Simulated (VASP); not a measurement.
# Ag (Im-3m) in VASP: further runs

Runs on Ag. Level: PBE. Tasks: single point, relaxation of cell and atoms.

All numbers are computed with VASP 6.6.1; they aren't measurements. Logs are shortened: lines on timing, memory, paths and dates and some standing lists are left out, and cuts for length are marked.

### Step 1. The cell of the first run

It takes space group Im-3m (No. 229, cubic). Conventional cell: a = 3.303 Å, b = 3.303 Å, c = 3.303 Å, α = 90.00°, β = 90.00°, γ = 90.00°. Within 3.8 Å of Ag (site symmetry m-3m) lie 14 Ag at 2.86 to 3.30 Å.

This isn't the form of Ag at room conditions, which is fcc.

### Step 2. Single point, PBE

File INCAR:

```
SYSTEM = Ag
PREC = Accurate ; ENCUT = 520
EDIFF = 1E-6 ; ISMEAR = -1
SIGMA = 0.08 ; LREAL = .False.
LASPH = .True. ; NELM = 80
ALGO = Normal ; ISIF = 2
LWAVE = .False. ; LCHARG = .False.
GGA = PE ; NBANDS = 12
```

File KPOINTS:

```
regular mesh
0
Gamma
  16 16 16
  0 0 0
```

File POSCAR:

```
Ag
1.0
   -1.6515218326      1.6515218326      1.6515218326
    1.6515218326     -1.6515218326      1.6515218326
    1.6515218326      1.6515218326     -1.6515218326
Ag
1
Direct
    0.0000000000      0.0000000000      0.0000000000
```

Potentials or basis: VASP PAW PBE potentials, release 64 (Ag).

Launch:

```
$ cat potpaw_PBE.64/Ag/POTCAR > POTCAR
$ mpirun -np 1 vasp_std > vasp.out
```

OUTCAR:

```text
SYSTEM = Ag
   PREC = Accurate
   ENCUT = 520
   EDIFF = 1E-6
   ISMEAR = -1
   LREAL = .False.
   LASPH = .True.
   NELM = 80
   ISIF = 2
   GGA = PE

 ion  position               nearest neighbor table
   1  0.000  0.000  0.000-

  LATTYP: Found a body centered cubic cell.
 ALAT       =     3.3030436652

  Lattice vectors:

 A1 = (  -1.6515218326,   1.6515218326,   1.6515218326)
 A2 = (   1.6515218326,  -1.6515218326,   1.6515218326)
 A3 = (   1.6515218326,   1.6515218326,  -1.6515218326)

Analysis of symmetry for initial positions (statically):
=====================================================================
 Subroutine PRICEL returns:
 Original cell was already a primitive cell.

 Routine SETGRP: Setting up the symmetry group for a
 body centered cubic supercell.

 Subroutine GETGRP returns: Found 48 space group operations
 (whereof 48 operations were pure point group operations)
 out of a pool of 48 trial point group operations.

The static configuration has the point symmetry O_h .

Analysis of symmetry for dynamics (positions and initial velocities):
=====================================================================
 Subroutine PRICEL returns:
 Original cell was already a primitive cell.

 Routine SETGRP: Setting up the symmetry group for a
 body centered cubic supercell.

 Subroutine GETGRP returns: Found 48 space group operations
 (whereof 48 operations were pure point group operations)
 out of a pool of 48 trial point group operations.

The dynamic configuration has the point symmetry O_h .

 Subroutine INISYM returns: Found 48 space group operations
 (whereof 48 operations are pure point group operations),
 and found     1 'primitive' translations

----------------------------------------------------------------------------------------

                                     Primitive cell

  volume of cell :      18.0183

  direct lattice vectors                    reciprocal lattice vectors
    -1.651521833  1.651521833  1.651521833     0.000000000  0.302751069  0.302751069
     1.651521833 -1.651521833  1.651521833     0.302751069  0.000000000  0.302751069
     1.651521833  1.651521833 -1.651521833     0.302751069  0.302751069  0.000000000

  length of vectors
     2.860519724  2.860519724  2.860519724     0.428154668  0.428154668  0.428154668

  position of ions in fractional coordinates (direct lattice)
     0.000000000  0.000000000  0.000000000

  ion indices of the primitive-cell ions
   primitive index   ion index
                 1           1

----------------------------------------------------------------------------------------

 KPOINTS: regular mesh

Automatic generation of k-mesh.
 Grid dimensions read from file:
 generate k-points for:   16   16   16

 Generating k-lattice:

  Cartesian coordinates                     Fractional coordinates (reciprocal lattice)
     0.000000000  0.018921942  0.018921942     0.062500000  0.000000000  0.000000000
     0.018921942  0.000000000  0.018921942     0.000000000  0.062500000  0.000000000
     0.018921942  0.018921942  0.000000000     0.000000000  0.000000000  0.062500000

  Length of vectors
     0.026759667  0.026759667  0.026759667

  Shift w.r.t. Gamma in fractional coordinates (k-lattice)
     0.000000000  0.000000000  0.000000000

 Subroutine IBZKPT returns following result:
 ===========================================

 Found    145 irreducible k-points:

 Following reciprocal coordinates:
            Coordinates               Weight
  0.000000  0.000000  0.000000      1.000000
  0.062500  0.000000  0.000000     12.000000
  0.125000  0.000000  0.000000     12.000000
  0.187500  0.000000  0.000000     12.000000
  0.250000  0.000000  0.000000     12.000000
  0.312500  0.000000  0.000000     12.000000
[... 16 lines left out ...]
  0.187500  0.187500  0.000000     24.000000
  0.250000  0.187500 -0.000000     48.000000
 [... further k-points ...]
   k-points           NKPTS =    145   k-points in BZ     NKDIM =    145   number of bands    NBANDS=     12
   number of dos      NEDOS =    301   number of ions     NIONS =      1
   total plane-waves  NPLWV =  13824
   dimension x,y,z NGX =    24 NGY =   24 NGZ =   24
   dimension x,y,z NGXF=    48 NGYF=   48 NGZF=   48
   ions per type =               1
   NGX,Y,Z   is equivalent  to a cutoff of  13.95, 13.95, 13.95 a.u.
   NGXF,Y,Z  is equivalent  to a cutoff of  27.90, 27.90, 27.90 a.u.
 SYSTEM =  Ag
   PREC   = accura    normal or accurate (medium, high low for compatibility)
   ISTART =      0    job   : 0-new  1-cont  2-samecut
   ICHARG =      2    charge: 1-file 2-atom 10-const
   ISPIN  =      1    spin polarized calculation?
   LNONCOLLINEAR =      F non collinear calculations
   LSORBIT =      F    spin-orbit coupling
   LASPH  =      T    aspherical Exc in radial PAW
   ENCUT  =  520.0 eV  38.22 Ry    6.18 a.u.   5.32  5.32  5.32*2*pi/ulx,y,z
   NELM   =     80;   NELMIN=  2; NELMDL= -5     # of ELM steps
   EDIFF  = 0.1E-05   stopping-criterion for ELM
   LREAL  =      F    real-space projection
   EDIFFG = 0.1E-04   stopping-criterion for IOM
   NSW    =      0    number of steps for IOM
   IBRION =     -1    ionic relax: 0-MD 1-quasi-New 2-CG
   NFREE  =      0    steps in history (QN), initial steepest desc. (CG)
   ISIF   =      2    stress and relaxation
   ISYM   =      2    0-nonsym 1-usesym 2-fastsym
   POTIM  = 0.5000    time-step for ionic-motion
   TEBEG  =    0.0;   TEEND  =   0.0 temperature during run
   PSTRESS=    0.0 pullay stress
   NELECT =      11.0000    total number of electrons
   NUPDOWN=      -1.0000    fix difference up-down
   EMIN   =  10.00;   EMAX   =-10.00  energy-range for DOS
   EFERMI =   0.00;   METHOD = LEGACY
   ISMEAR =    -1;   SIGMA  =   0.08  broadening in eV -4-tet -1-fermi 0-gaus
   EFERMI_NEDOS =   21; number of points for ismear=-14 and -15
   IALGO  =     38    algorithm
   IMIX   =      4    mixing-type and parameters
     AMIX     =   0.40;   BMIX     =  1.00
     AMIX_MAG =   1.60;   BMIX_MAG =  1.00
  volume/ion in A,a.u.               =      18.02       121.59
  Fermi-wavevector in a.u.,A,eV,Ry     =   1.388784  2.624421 26.241847  1.928721
  Thomas-Fermi vector in A             =   2.512877
   LORBIT       =      0    0 simple, 1 ext, 2 COOP (PROOUT), +10 PAW based schemes
   GGA     = PE    functional components
   LHFCALC =     F    Hartree Fock is set to
   AEXX    =    0.0000 exact exchange contribution
   IVDW    =     0    specifies the selected vdW correction
   LEPSILON=     F    determine dielectric tensor
   LRPA    =     F    only Hartree local field effects (RPA)
 non-spin polarized calculation
  energy-cutoff  :      520.00
  volume of cell :       18.02
 maximum number of plane-waves:       496
 NGX is ok and might be reduce to    24
   NGX = 11   NGY = 11   NGZ = 11

 number of electron      11.0000003 magnetization

 Free energy of the ion-electron system (eV)
  ---------------------------------------------------
  ext. energy  EPLUGINS =         0.00000000
  ---------------------------------------------------
  free energy    TOTEN  =        -2.68466535 eV

  energy without entropy =       -2.67572586  energy(sigma->0) =       -2.68019560

 E-fermi :   7.7303     XC(G=0): -11.8822

 val. band max:        7.6875228724   @ k =  -0.3750   0.4375   0.1250
 cond. band min:       7.7545330831   @ k =   0.5000   0.0000   0.0000
 fundamental gap:      0.0670102107
 Fermi energy:         7.7303430387

 k-point     1 :       0.0000    0.0000    0.0000
  band No.  band energies     occupation
      1       0.3234      2.00000
      2       2.9678      2.00000
      3       2.9678      2.00000
      4       2.9678      2.00000
      5       4.1853      2.00000
      6       4.1853      2.00000
      7      25.4684      0.00000
      8      25.4684      0.00000
      9      25.4684      0.00000
     10      30.9457      0.00000
     11      30.9457      0.00000
     12      30.9457      0.00000

 k-point     2 :       0.0625    0.0000    0.0000
  band No.  band energies     occupation
      1       0.4471      2.00000
      2       2.9388      2.00000
      3       2.9728      2.00000
      4       3.0357      2.00000
      5       4.1538      2.00000
      6       4.1873      2.00000
      7      25.1149      0.00000
      8      25.4195      0.00000
      9      25.5420      0.00000
     10      29.5649      0.00000
     11      29.6169      0.00000
     12      30.1483      0.00000

 k-point     3 :       0.1250    0.0000    0.0000
  band No.  band energies     occupation
      1       0.8008      2.00000
      2       2.8573      2.00000
      3       2.9924      2.00000
      4       3.2336      2.00000
      5       4.0803      2.00000
      6       4.1940      2.00000
      7      23.8569      0.00000
      8      25.0607      0.00000
      9      25.7457      0.00000
     10      28.3277      0.00000
     11      28.5794      0.00000
     12      28.7335      0.00000

 k-point     4 :       0.1875    0.0000    0.0000
  band No.  band energies     occupation
      1       1.3038      2.00000
      2       2.7376      2.00000
      3       3.0770      2.00000
      4       3.5430      2.00000
      5       4.0150      2.00000
      6       4.2064      2.00000
      7      21.7485      0.00000
      8      24.1912      0.00000
      9      26.0335      0.00000
     10      26.8743      0.00000
     11      27.7716      0.00000
     12      28.9178      0.00000

 k-point     5 :       0.2500    0.0000    0.0000
  band No.  band energies     occupation
      1       1.7141      2.00000
      2       2.6000      2.00000
      3       3.4489      2.00000
      4       3.9310      2.00000
      5       3.9977      2.00000
      6       4.2247      2.00000
      7      19.3051      0.00000
      8      23.1357      0.00000
      9      25.2440      0.00000
     10      26.3462      0.00000
     11      27.6481      0.00000
     12      29.8244      0.00000
[... 228 lines left out ...]
      1       1.8539      2.00000
      2       2.3606      2.00000
      3       3.9729      2.00000
      4       4.1153      2.00000
      5       4.6437      2.00000
      6       7.8659      0.31032
      7      12.7149      0.00000
      8      19.0221      0.00000
      9      21.5203      0.00000
     10      27.3532      0.00000
     11      30.4998      0.00000
     12      31.0483      0.00000

 k-point    22 :       0.4375    0.1250   -0.0000
  band No.  band energies     occupation
      1       1.8188      2.00000
      2       2.3378      2.00000
      3       4.0259      2.00000
      4       4.1131      2.00000
      5       4.7385      2.00000
      6       8.7263      0.00001
      7      11.6243      0.00000
      8      18.8613      0.00000
      9      21.3458      0.00000
     10      27.4206      0.00000
     11      30.5342      0.00000
     12      31.0587      0.00000

 k-point    23 :       0.1875    0.1875    0.0000
  band No.  band energies     occupation
      1       2.1527      2.00000
      2       2.6858      2.00000
      3       3.0433      2.00000
      4       3.9293      2.00000
      5       4.3173      2.00000
      6       5.4181      2.00000
      7      18.3624      0.00000
      8      18.8328      0.00000
      9      22.9790      0.00000
     10      26.8601      0.00000
     11      29.8066      0.00000
     12      31.9678      0.00000

 k-point    24 :       0.2500    0.1875   -0.0000
  band No.  band energies     occupation
      1       2.1362      2.00000
      2       2.5807      2.00000
      3       3.3442      2.00000
      4       3.9860      2.00000
      5       4.3842      2.00000
      6       6.5514      2.00000
      7      16.1567      0.00000
      8      17.8865      0.00000
      9      22.2662      0.00000
     10      27.1482      0.00000
     11      30.1205      0.00000
     12      32.6372      0.00000

 [... further k-points ...]

------------------------ aborting loop because EDIFF is reached ----------------------------------------

  FORCE on cell =-STRESS in cart. coord.  units (eV):
  Direction    XX          YY          ZZ          XY          YZ          ZX
  --------------------------------------------------------------------------------------
  -------------------------------------------------------------------------------------
  Total       -0.0166107     -0.0166107     -0.0166107      0.0000000      0.0000000      0.0000000
  in kB       -1.4770163     -1.4770163     -1.4770163      0.0000000      0.0000000      0.0000000
  external PRESSURE =      -1.4770163 kB  Pullay stress =       0.0000000 kB

 VOLUME and BASIS-vectors are now :
 -----------------------------------------------------------------------------
  energy-cutoff  :      520.00
  volume of cell :       18.02
      direct lattice vectors                 reciprocal lattice vectors
    -1.651521833  1.651521833  1.651521833     0.000000000  0.302751069  0.302751069
     1.651521833 -1.651521833  1.651521833     0.302751069  0.000000000  0.302751069
     1.651521833  1.651521833 -1.651521833     0.302751069  0.302751069  0.000000000

 POSITION                                       TOTAL-FORCE (eV/Angst)
 -----------------------------------------------------------------------------------
      0.00000      0.00000      0.00000        -0.000000      0.000000     -0.000000
 -----------------------------------------------------------------------------------
    total drift:                               -0.000000      0.000000     -0.000000

  FREE ENERGIE OF THE ION-ELECTRON SYSTEM (eV)
  ---------------------------------------------------
  free  energy   TOTEN  =        -2.6846653463 eV

  energy  without entropy=       -2.6757258579  energy(sigma->0) =       -2.68019560
```

It took 15 s on 1 thread of AMD EPYC 9R45 (Zen 5), shared host; peak memory 0.13 GiB.

What came out:

| Property | Result |
| --- | --- |
| Free energy | -2.6847 eV |
| Pressure | -0.1 GPa |
| Band gap on the k mesh | zero (an odd number of electrons rules out a gap without spin polarisation) |

Levels at points of the mesh, in eV from the Fermi level:
```tsv
k point	band 2	band 3	band 4	band 5	band 6	band 7	band 8	band 9
(0.00, 0.00, 0.00)	-4.76	-4.76	-4.76	-3.55	-3.55	17.74	17.74	17.74
(0.50, 0.00, 0.00)	-5.47	-3.60	-3.44	-2.63	0.02	3.81	13.11	13.97
(0.50, 0.50, 0.50)	-6.06	-2.85	-2.85	-2.85	6.72	6.72	6.72	12.04
```

### Step 3. Relaxation of cell and atoms, PBE

This run uses another cell than the first one, of 16.36 Å³/atom.

File INCAR:

```
PREC     = Accurate       # precision mode
ENCUT    = 600            # plane-wave cutoff, eV
EDIFF    = 1E-6           # SCF threshold, eV
ISMEAR   = -1             # smearing method
SIGMA    = 0.08           # smearing width, eV
LREAL    = F              # projectors in reciprocal space
LASPH    = T              # aspherical terms in the spheres
NELM     = 60             # most SCF steps
ALGO     = Normal         # electronic algorithm
ISIF     = 3              # what is computed and relaxed
LWAVE    = F              # write WAVECAR
LCHARG   = F              # write CHGCAR
GGA      = PE             # functional
IBRION   = 2              # ionic algorithm
NSW      = 100            # ionic steps
EDIFFG   = -0.005         # ionic threshold
```

File KPOINTS:

```
regular mesh
0
Gamma
  16 16 16
```

File POSCAR:

```
Ag
1.0
   -1.5992675272      1.5992675272      1.5992675272
    1.5992675272     -1.5992675272      1.5992675272
    1.5992675272      1.5992675272     -1.5992675272
Ag
1
Direct
    0.0000000000      0.0000000000      0.0000000000
```

Potentials or basis: VASP PAW PBE potentials, release 64 (Ag).

Launch:

```
$ cat potpaw_PBE.64/Ag/POTCAR > POTCAR
$ mpirun -np 1 vasp_std > vasp.out
```

It took 27 s on 1 thread of AMD EPYC 9R45 (Zen 5), shared host; peak memory 0.14 GiB.

Results (log left out):

* Free energy: -2.6833 eV
* Relaxed volume: 17.98 Å³/atom
* Relaxed cell: a = 2.858 Å, b = 2.858 Å, c = 2.858 Å, α = 109.47°, β = 109.47°, γ = 109.47°
* Space group after relaxing (to 0.1 Å): Im-3m (No. 229)
* Energy gained by relaxing: 48.8 meV/atom
* Ionic steps: 3
* Pressure after relaxing: 0.0 GPa
* Band gap on the k mesh: zero (an odd number of electrons rules out a gap without spin polarisation)

Step by step:
```
step  energy change (eV)  largest force (eV/Å)  pressure (GPa)  volume (Å³)
   1              0.0000                0.0000           10.76        16.36
   2             -0.0321                0.0000           -4.45        19.10
   3             -0.0488                0.0000            0.01        17.98
```

Final structure:
```yaml
crystal:
  lattice:
    - [-1.65026, 1.65026, 1.65026]
    - [1.65026, -1.65026, 1.65026]
    - [1.65026, 1.65026, -1.65026]
  atoms:
    - { symbol: Ag, position: [0.00000, 0.00000, 0.00000] }
```

Levels at points of the mesh, in eV from the Fermi level:
| k point | band 1 | band 2 | band 3 | band 4 | band 5 | band 6 | band 7 | band 8 | band 9 |
| --- | --- | --- | --- | --- | --- | --- | --- | --- | --- |
| (0.00, 0.00, 0.00) | -7.42 | -4.77 | -4.77 | -4.77 | -3.55 | -3.55 | 17.75 | 17.75 | 17.75 |
| (0.50, 0.00, 0.00) | -6.12 | -5.48 | -3.60 | -3.44 | -2.63 | 0.02 | 3.82 | 13.12 | 13.99 |
| (0.50, 0.50, 0.50) | -6.08 | -6.08 | -2.85 | -2.85 | -2.85 | 6.72 | 6.72 | 6.72 | 12.07 |

(Part 1 of 2 ends here.)
